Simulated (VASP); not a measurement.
# KAcS2 (R-3m) in VASP: a series of runs

The runs below take KAcS2 through relaxation of shape and atoms at fixed volume, single point, with PBEsol.

Program: VASP 6.6.1. These are calculated values, not measurements. Logs are shortened: lines on timing, memory, paths and dates and some standing lists are left out, and cuts for length are marked.

### 1 The cell of the first run

Symmetry: R-3m, No. 166, trigonal system. Conventional cell: a = 4.380 Å, b = 4.380 Å, c = 21.819 Å, α = 90.00°, β = 90.00°, γ = 120.00°. K (site symmetry -3m) has 6 S at 3.27 Å and 6 K at 4.38 Å and 6 Ac at 4.43 Å within 4.5 Å. Ac (site symmetry -3m) has 6 S at 2.98 Å within 3.9 Å. Within 4.1 Å of S (site symmetry 3m) lie 3 Ac at 2.98 Å and 3 K at 3.27 Å and 3 S at 4.03 Å.

### 2 Relaxation of shape and atoms at fixed volume, PBEsol

File INCAR:

```
PREC = Accurate
ENCUT = 600
EDIFF = 1E-6
ISMEAR = 0
SIGMA = 0.05
LREAL = F
LASPH = T
NELM = 100
ALGO = Normal
ISIF = 4
LWAVE = F
LCHARG = F
GGA = PS
IBRION = 2
NSW = 60
EDIFFG = -0.01
```

File KPOINTS:

```
regular mesh
0
Gamma
  6 6 6
```

File POSCAR:

```
KAcS2
1.0
    2.1902267881      1.2645280257      7.2731097618
   -2.1902267881      1.2645280257      7.2731097618
    0.0000000000     -2.5290560514      7.2731097618
K Ac S
1 1 2
Direct
    0.5000000000      0.5000000000      0.5000000000
    0.0000000000      0.0000000000      0.0000000000
    0.2614671983      0.2614671983      0.2614671983
    0.7385328017      0.7385328017      0.7385328017
```

Potentials or basis: VASP PAW PBE potentials, release 64 (K_sv, Ac, S).

Launch:

```bash
> cat potpaw_PBE.64/K_sv/POTCAR potpaw_PBE.64/Ac/POTCAR potpaw_PBE.64/S/POTCAR > POTCAR
> mpirun -np 1 vasp_std > vasp.out
```

OUTCAR:

```text
PREC = Accurate
   ENCUT = 600
   EDIFF = 1E-6
   ISMEAR = 0
   LREAL = F
   LASPH = T
   NELM = 100
   ISIF = 4
   GGA = PS
   IBRION = 2
   NSW = 60
   EDIFFG = -0.01

 ion  position               nearest neighbor table
   1  0.500  0.500  0.500-   3 3.27   3 3.27   4 3.27   4 3.27   3 3.27   4 3.27
   2  0.000  0.000  0.000-   4 2.98   4 2.98   3 2.98   3 2.98   4 2.98   3 2.98
   3  0.261  0.261  0.261-   2 2.98   2 2.98   2 2.98   1 3.27   1 3.27   1 3.27
   4  0.739  0.739  0.739-   2 2.98   2 2.98   2 2.98   1 3.27   1 3.27   1 3.27

  LATTYP: Found a trigonal (rhomboedric) cell.
 ALAT       =     7.7002759768
 COS(alpha) =     0.8381936402

  Lattice vectors:

 A1 = (   2.1902267881,   1.2645280257,   7.2731097618)
 A2 = (  -2.1902267881,   1.2645280257,   7.2731097618)
 A3 = (   0.0000000000,  -2.5290560514,   7.2731097618)

Analysis of symmetry for initial positions (statically):
=====================================================================
 Subroutine PRICEL returns:
 Original cell was already a primitive cell.

 Routine SETGRP: Setting up the symmetry group for a
 trigonal (rhombohedral) supercell.

 Subroutine GETGRP returns: Found 12 space group operations
 (whereof 12 operations were pure point group operations)
 out of a pool of 12 trial point group operations.

The static configuration has the point symmetry D_3d.

Analysis of symmetry for dynamics (positions and initial velocities):
=====================================================================
 Subroutine PRICEL returns:
 Original cell was already a primitive cell.

 Routine SETGRP: Setting up the symmetry group for a
 trigonal (rhombohedral) supercell.

 Subroutine GETGRP returns: Found 12 space group operations
 (whereof 12 operations were pure point group operations)
 out of a pool of 12 trial point group operations.

The dynamic configuration has the point symmetry D_3d.

 Subroutine INISYM returns: Found 12 space group operations
 (whereof 12 operations are pure point group operations),
 and found     1 'primitive' translations

----------------------------------------------------------------------------------------

                                     Primitive cell

  volume of cell :     120.8618

  direct lattice vectors                    reciprocal lattice vectors
     2.190226788  1.264528026  7.273109762     0.228286862  0.131801481  0.045830923
    -2.190226788  1.264528026  7.273109762    -0.228286862  0.131801481  0.045830923
     0.000000000 -2.529056051  7.273109762     0.000000000 -0.263602962  0.045830923

[... 81 lines left out ...]
   ISPIN  =      1    spin polarized calculation?
   LNONCOLLINEAR =      F non collinear calculations
   LSORBIT =      F    spin-orbit coupling
   LASPH  =      T    aspherical Exc in radial PAW
   ENCUT  =  600.0 eV  44.10 Ry    6.64 a.u.  15.38 15.38 15.38*2*pi/ulx,y,z
   NELM   =    100;   NELMIN=  2; NELMDL= -5     # of ELM steps
   EDIFF  = 0.1E-05   stopping-criterion for ELM
   LREAL  =      F    real-space projection
   EDIFFG = -.1E-01   stopping-criterion for IOM
   NSW    =     60    number of steps for IOM
   IBRION =      2    ionic relax: 0-MD 1-quasi-New 2-CG
   NFREE  =      1    steps in history (QN), initial steepest desc. (CG)
   ISIF   =      4    stress and relaxation
   ISYM   =      2    0-nonsym 1-usesym 2-fastsym
   POTIM  = 0.5000    time-step for ionic-motion
   TEBEG  =    0.0;   TEEND  =   0.0 temperature during run
   PSTRESS=    0.0 pullay stress
   NELECT =      32.0000    total number of electrons
   NUPDOWN=      -1.0000    fix difference up-down
   EMIN   =  10.00;   EMAX   =-10.00  energy-range for DOS
[... 5 lines left out ...]
     AMIX     =   0.40;   BMIX     =  1.00
     AMIX_MAG =   1.60;   BMIX_MAG =  1.00
  volume/ion in A,a.u.               =      30.22       203.90
  Fermi-wavevector in a.u.,A,eV,Ry     =   1.051224  1.986525 15.035410  1.105071
  Thomas-Fermi vector in A             =   2.186258
   LORBIT       =      0    0 simple, 1 ext, 2 COOP (PROOUT), +10 PAW based schemes
   GGA     = PS    functional components
   LHFCALC =     F    Hartree Fock is set to
   AEXX    =    0.0000 exact exchange contribution
   IVDW    =     0    specifies the selected vdW correction
   LEPSILON=     F    determine dielectric tensor
   LRPA    =     F    only Hartree local field effects (RPA)
 conjugate gradient relaxation of ions
 non-spin polarized calculation
 Gauss-broadening in eV      SIGMA  =   0.05
  energy-cutoff  :      600.00
  volume of cell :      120.86
 maximum number of plane-waves:      4058
 NGX is ok and might be reduce to    64
   NGX = 31   NGY = 31   NGZ = 31

 number of electron      32.0000001 magnetization

 Free energy of the ion-electron system (eV)
  ---------------------------------------------------
  ext. energy  EPLUGINS =         0.00000000
  ---------------------------------------------------
  free energy    TOTEN  =       -21.95893269 eV

  energy without entropy =      -21.95893269  energy(sigma->0) =      -21.95893269

 E-fermi :   2.2393     XC(G=0):  -8.8365

 val. band max:        1.9453168217   @ k =   0.0000   0.0000   0.0000
 cond. band min:       4.6836057958   @ k =   0.5000   0.5000   0.0000
 fundamental gap:      2.7382889740
 Fermi energy:         2.2393372546

 k-point     1 :       0.0000    0.0000    0.0000
  band No.  band energies     occupation
      1     -31.1211      2.00000
      2     -26.3752      2.00000
      3     -11.5523      2.00000
      4     -10.7686      2.00000
      5     -10.7686      2.00000
      6      -9.9696      2.00000
[... 541 lines left out ...]
     19       7.6217      0.00000
     20       8.0049      0.00000

 [... further k-points ...]
[... 5 lines left out ...]
  --------------------------------------------------------------------------------------
  -------------------------------------------------------------------------------------
  Total        0.0190267      0.0190267      0.0440097      0.0000000     -0.0000000      0.0000000
  in kB        0.2522237      0.2522237      0.5834048      0.0000000     -0.0000000      0.0000000
  external PRESSURE =       0.3626174 kB  Pullay stress =       0.0000000 kB

 VOLUME and BASIS-vectors are now :
 -----------------------------------------------------------------------------
  energy-cutoff  :      600.00
  volume of cell :      120.86
      direct lattice vectors                 reciprocal lattice vectors
     2.190226788  1.264528026  7.273109762     0.228286862  0.131801481  0.045830923
    -2.190226788  1.264528026  7.273109762    -0.228286862  0.131801481  0.045830923
     0.000000000 -2.529056051  7.273109762     0.000000000 -0.263602962  0.045830923

 POSITION                                       TOTAL-FORCE (eV/Angst)
 -----------------------------------------------------------------------------------
      0.00000      0.00000     10.90966         0.000000      0.000000      0.000000
      0.00000      0.00000      0.00000         0.000000      0.000000      0.000000
      0.00000      0.00000      5.70504         0.000000      0.000000      0.004954
      0.00000      0.00000     16.11429         0.000000     -0.000000     -0.004954
 -----------------------------------------------------------------------------------
    total drift:                                0.000000      0.000000     -0.000000

  FREE ENERGIE OF THE ION-ELECTRON SYSTEM (eV)
  ---------------------------------------------------
  free  energy   TOTEN  =       -21.9589326931 eV

  energy  without entropy=      -21.9589326931  energy(sigma->0) =      -21.95893269

 reached required accuracy - stopping structural energy minimisation
```

It took 4.9 min on 1 thread of Intel Xeon Platinum 8259CL at 2.50GHz (Skylake/Cascade Lake), shared host; peak memory 0.63 GiB.

Results:

```
Free energy                  : -21.9589 eV
Pressure after relaxing      : 0.0 GPa
Largest force after relaxing : 0.005 eV/Å
Band gap on the k mesh       : 2.74 eV (least direct gap 2.85 eV)
```

Forces on the atoms (eV/Å):
```
K    0.000  0.000  0.000
Ac   0.000  0.000  0.000
S    0.000  0.000  0.005
S    0.000  0.000 -0.005
```

Final structure:
```cif
data_structure
_symmetry_space_group_name_H-M 'P 1'
_symmetry_Int_Tables_number 1
_cell_length_a 7.7003
_cell_length_b 7.7003
_cell_length_c 7.7003
_cell_angle_alpha 33.050
_cell_angle_beta 33.050
_cell_angle_gamma 33.050
_cell_volume 120.86
loop_
_atom_site_label
_atom_site_type_symbol
_atom_site_fract_x
_atom_site_fract_y
_atom_site_fract_z
_atom_site_occupancy
K1 K 0.50000 0.50000 0.50000 1
Ac1 Ac 0.00000 0.00000 0.00000 1
S1 S 0.26147 0.26147 0.26147 1
S2 S 0.73853 0.73853 0.73853 1
```

Caveat: the relaxation stopped at its first step, so nothing moved; the PAW data sets were made with another functional, which shifts forces and pressure a little; spin-orbit coupling is left out, which moves the levels of the heavy elements.

### 3 Single point, PBEsol

This run uses another cell than the first one, of 36.25 Å³/atom.

File INCAR:

```
PREC     = Accurate       # precision mode
ENCUT    = 520            # plane-wave cutoff, eV
EDIFF    = 1E-6           # SCF threshold, eV
ISMEAR   = 0              # smearing method
SIGMA    = 0.05           # smearing width, eV
LREAL    = False          # projectors in reciprocal space
LASPH    = True           # aspherical terms in the spheres
NELM     = 100            # most SCF steps
ALGO     = Normal         # electronic algorithm
ISIF     = 2              # what is computed and relaxed
LWAVE    = False          # write WAVECAR
LCHARG   = False          # write CHGCAR
GGA      = PS             # functional
NBANDS   = 24             # bands
```

KPOINTS is that of step 2.

File POSCAR:

```
KAcS2
1.0
    2.2590445702      1.3042599907      8.2011938362
   -2.2590445702      1.3042599907      8.2011938362
    0.0000000000     -2.6085199814      8.2011938362
K Ac S
1 1 2
Direct
    0.5000000000      0.5000000000      0.5000000000
    0.0000000000      0.0000000000      0.0000000000
    0.2667000000      0.2667000000      0.2667000000
    0.7333000000      0.7333000000      0.7333000000
```

Potentials or basis: VASP PAW PBE potentials, release 64 (K_sv, Ac, S).

Launch:

```bash
> cat potpaw_PBE.64/K_sv/POTCAR potpaw_PBE.64/Ac/POTCAR potpaw_PBE.64/S/POTCAR > POTCAR
> mpirun -np 1 vasp_std > vasp.out
```

OUTCAR:

```text
PREC = Accurate
   ENCUT = 520
   EDIFF = 1E-6
   ISMEAR = 0
   LREAL = False
   LASPH = True
   NELM = 100
   ISIF = 2
   GGA = PS

 ion  position               nearest neighbor table
   1  0.500  0.500  0.500-
   2  0.000  0.000  0.000-   4 3.08   3 3.08   4 3.08   4 3.08   3 3.08   3 3.08
   3  0.267  0.267  0.267-   2 3.08   2 3.08   2 3.08
   4  0.733  0.733  0.733-   2 3.08   2 3.08   2 3.08

  LATTYP: Found a trigonal (rhomboedric) cell.
 ALAT       =     8.6060418795
 COS(alpha) =     0.8621925539

  Lattice vectors:

 A1 = (   2.2590445702,   1.3042599907,   8.2011938362)
 A2 = (  -2.2590445702,   1.3042599907,   8.2011938362)
 A3 = (   0.0000000000,  -2.6085199814,   8.2011938362)

Analysis of symmetry for initial positions (statically):
=====================================================================
 Subroutine PRICEL returns:
 Original cell was already a primitive cell.

 Routine SETGRP: Setting up the symmetry group for a
 trigonal (rhombohedral) supercell.

 Subroutine GETGRP returns: Found 12 space group operations
 (whereof 12 operations were pure point group operations)
 out of a pool of 12 trial point group operations.

The static configuration has the point symmetry D_3d.

Analysis of symmetry for dynamics (positions and initial velocities):
=====================================================================
 Subroutine PRICEL returns:
 Original cell was already a primitive cell.

 Routine SETGRP: Setting up the symmetry group for a
 trigonal (rhombohedral) supercell.

 Subroutine GETGRP returns: Found 12 space group operations
 (whereof 12 operations were pure point group operations)
 out of a pool of 12 trial point group operations.

[... 107 lines left out ...]
   NSW    =      0    number of steps for IOM
   IBRION =     -1    ionic relax: 0-MD 1-quasi-New 2-CG
   NFREE  =      0    steps in history (QN), initial steepest desc. (CG)
   ISIF   =      2    stress and relaxation
   ISYM   =      2    0-nonsym 1-usesym 2-fastsym
   POTIM  = 0.5000    time-step for ionic-motion
   TEBEG  =    0.0;   TEEND  =   0.0 temperature during run
   PSTRESS=    0.0 pullay stress
   NELECT =      32.0000    total number of electrons
   NUPDOWN=      -1.0000    fix difference up-down
   EMIN   =  10.00;   EMAX   =-10.00  energy-range for DOS
[... 5 lines left out ...]
     AMIX     =   0.40;   BMIX     =  1.00
     AMIX_MAG =   1.60;   BMIX_MAG =  1.00
  volume/ion in A,a.u.               =      36.25       244.60
  Fermi-wavevector in a.u.,A,eV,Ry     =   0.989356  1.869611 13.317714  0.978824
  Thomas-Fermi vector in A             =   2.120948
   LORBIT       =      0    0 simple, 1 ext, 2 COOP (PROOUT), +10 PAW based schemes
   GGA     = PS    functional components
   LHFCALC =     F    Hartree Fock is set to
   AEXX    =    0.0000 exact exchange contribution
   IVDW    =     0    specifies the selected vdW correction
   LEPSILON=     F    determine dielectric tensor
   LRPA    =     F    only Hartree local field effects (RPA)
 non-spin polarized calculation
 Gauss-broadening in eV      SIGMA  =   0.05
  energy-cutoff  :      520.00
  volume of cell :      144.98
 maximum number of plane-waves:      3960
   NGX = 31   NGY = 31   NGZ = 31

 number of electron      32.0000002 magnetization

 Free energy of the ion-electron system (eV)
  ---------------------------------------------------
  ext. energy  EPLUGINS =         0.00000000
  ---------------------------------------------------
  free energy    TOTEN  =       -21.55658196 eV

  energy without entropy =      -21.55658196  energy(sigma->0) =      -21.55658196

 E-fermi :   1.3117     XC(G=0):  -8.0235

 val. band max:        1.0651597069   @ k =   0.0000   0.0000   0.0000
 cond. band min:       3.8105822884   @ k =   0.0000   0.0000   0.0000
 fundamental gap:      2.7454225815
 Fermi energy:         1.3117352616

 k-point     1 :       0.0000    0.0000    0.0000
  band No.  band energies     occupation
      1     -32.5081      2.00000
      2     -28.2148      2.00000
      3     -12.5837      2.00000
      4     -12.0873      2.00000
      5     -12.0873      2.00000
      6     -11.7468      2.00000
[... 637 lines left out ...]
     23       7.6129      0.00000
     24       7.7425      0.00000

 [... further k-points ...]
[... 5 lines left out ...]
  --------------------------------------------------------------------------------------
  -------------------------------------------------------------------------------------
  Total       -3.6691514     -3.6691514     -5.0331110     -0.0000000      0.0000000      0.0000000
  in kB      -40.5470172    -40.5470172    -55.6198469     -0.0000000      0.0000000      0.0000000
  external PRESSURE =     -45.5712938 kB  Pullay stress =       0.0000000 kB

 VOLUME and BASIS-vectors are now :
 -----------------------------------------------------------------------------
  energy-cutoff  :      520.00
  volume of cell :      144.98
      direct lattice vectors                 reciprocal lattice vectors
     2.259044570  1.304259991  8.201193836     0.221332508  0.127786383  0.040644489
    -2.259044570  1.304259991  8.201193836    -0.221332508  0.127786383  0.040644489
     0.000000000 -2.608519981  8.201193836     0.000000000 -0.255572766  0.040644489

 POSITION                                       TOTAL-FORCE (eV/Angst)
 -----------------------------------------------------------------------------------
      0.00000      0.00000     12.30179         0.000000      0.000000      0.000000
      0.00000      0.00000      0.00000        -0.000000      0.000000      0.000000
      0.00000      0.00000      6.56178        -0.000000      0.000000      0.275621
      0.00000      0.00000     18.04181        -0.000000      0.000000     -0.275621
 -----------------------------------------------------------------------------------
    total drift:                                0.000000     -0.000000      0.000000

  FREE ENERGIE OF THE ION-ELECTRON SYSTEM (eV)
  ---------------------------------------------------
  free  energy   TOTEN  =       -21.5565819641 eV

  energy  without entropy=      -21.5565819641  energy(sigma->0) =      -21.55658196
```

It took 6.2 min on 1 thread of Intel Xeon Platinum 8259CL at 2.50GHz (Skylake/Cascade Lake), shared host; peak memory 0.66 GiB.

What came out:

| Item | Value |
| --- | --- |
| Free energy | -21.5566 eV |
| Pressure | -4.6 GPa |
| Largest force | 0.276 eV/Å |
| Band gap on the k mesh | 2.75 eV |

Forces on the atoms (eV/Å):
```
K    0.000  0.000  0.000
Ac   0.000  0.000  0.000
S    0.000  0.000  0.276
S    0.000  0.000 -0.276
```

Stress tensor (GPa, compression positive):
```
-4.05  0.00  0.00
 0.00 -4.05  0.00
 0.00  0.00 -5.56
```

Caveat: the cell stands under tension; the PAW data sets were made with another functional, which shifts forces and pressure a little; spin-orbit coupling is left out, which moves the levels of the heavy elements. A k mesh can miss the band edges.

### 4 Single point, PBEsol

This run uses another cell than the first one, of 36.25 Å³/atom.

File INCAR:

```
SYSTEM = KAcS2
  PREC = Accurate
  ENCUT = 520
  EDIFF = 1E-6
  ISMEAR = 0
  SIGMA = 0.05
  LREAL = .FALSE.
  LASPH = .TRUE.
  NELM = 100
  ALGO = Normal
  ISIF = 2
  LWAVE = .FALSE.
  LCHARG = .FALSE.
  GGA = PS
  NBANDS = 24
```

File KPOINTS:

```
Automatic mesh
0
G
  6 6 6
  0 0 0
```

File POSCAR:

```
KAcS2
1.0
    2.2851524514      1.3193333830      8.0148669611
   -2.2851524514      1.3193333830      8.0148669611
    0.0000000000     -2.6386667660      8.0148669611
K Ac S
1 1 2
Direct
    0.5000000000      0.5000000000      0.5000000000
    0.0000000000      0.0000000000      0.0000000000
    0.2691305782      0.2691305782      0.2691305782
    0.7308694218      0.7308694218      0.7308694218
```

Launch:

```bash
> cat potpaw_PBE.64/K_sv/POTCAR potpaw_PBE.64/Ac/POTCAR potpaw_PBE.64/S/POTCAR > POTCAR
> mpirun -np 1 vasp_std > vasp.out
```

Wall time 6.2 min (1 thread of Intel Xeon Platinum 8259CL at 2.50GHz (Skylake/Cascade Lake), shared host); peak memory 0.67 GiB.

It converged, with:

```yaml
Free_energy: -21.5864 eV
Pressure: -4.2 GPa
Largest_force: 0.023 eV/Å
Band_gap_on_the_k_mesh: 2.74 eV
```

Forces in eV/Å, atoms in the order of the input:
```
K    0.000  0.000  0.000
Ac   0.000  0.000  0.000
S    0.000  0.000 -0.023
S    0.000  0.000  0.023
```

Levels at points of the mesh, in eV from the valence-band top:
```tsv
k point	band 12	band 13	band 14	band 15	band 16	band 17	band 18	band 19	band 20	band 21
(0.00, 0.00, 0.00)	-1.22	-1.22	-0.24	0.00	0.00	2.74	4.09	4.09	4.42	5.24
(0.50, 0.00, 0.00)	-0.94	-0.79	-0.69	-0.38	-0.20	3.34	4.70	5.05	5.33	6.01
(0.50, 0.50, 0.00)	-0.96	-0.73	-0.67	-0.25	-0.18	2.96	4.77	4.80	5.90	6.00
(0.50, 0.50, 0.50)	-1.20	-1.20	-0.76	-0.04	-0.04	3.67	3.95	4.17	4.17	5.02
```

Caveat: the cell stands under tension; the PAW data sets were made with another functional, which shifts forces and pressure a little; spin-orbit coupling is left out, which moves the levels of the heavy elements. A k mesh can miss the band edges.

### 5 Overview

| task | cell | cutoff (eV) | gap on the mesh (eV) | pressure (GPa) | largest force (eV/Å) |
| --- | --- | --- | --- | --- | --- |
| relaxation of shape and atoms at fixed volume | relaxed from a = 7.700 Å, angles 33.1°, 4 atoms, atomic positions A | 600 | 2.74 | 0.0 | - |
| single point | a = 8.606 Å, angles 30.4°, 4 atoms, atomic positions B | 520 | 2.75 | -4.6 | 0.28 |
| single point | a = 8.438 Å, angles 31.4°, 4 atoms, atomic positions C | 520 | 2.74 | -4.2 | 0.02 |

Alike in all rows: level PBEsol; potentials or basis VASP PAW PBE potentials, release 64 (K_sv, Ac, S); no spin polarisation; k mesh 6 × 6 × 6; smearing gaussian 0.05 eV.

Caveats: the PAW data sets were made with another functional, which shifts forces and pressure a little; spin-orbit coupling is left out, which moves the levels of the heavy elements; the cell stands under tension (at least some runs); the relaxation stopped at its first step, so nothing moved (at least some runs).

Total energies depend on the potentials used, so only differences within one code and one set of settings carry meaning.
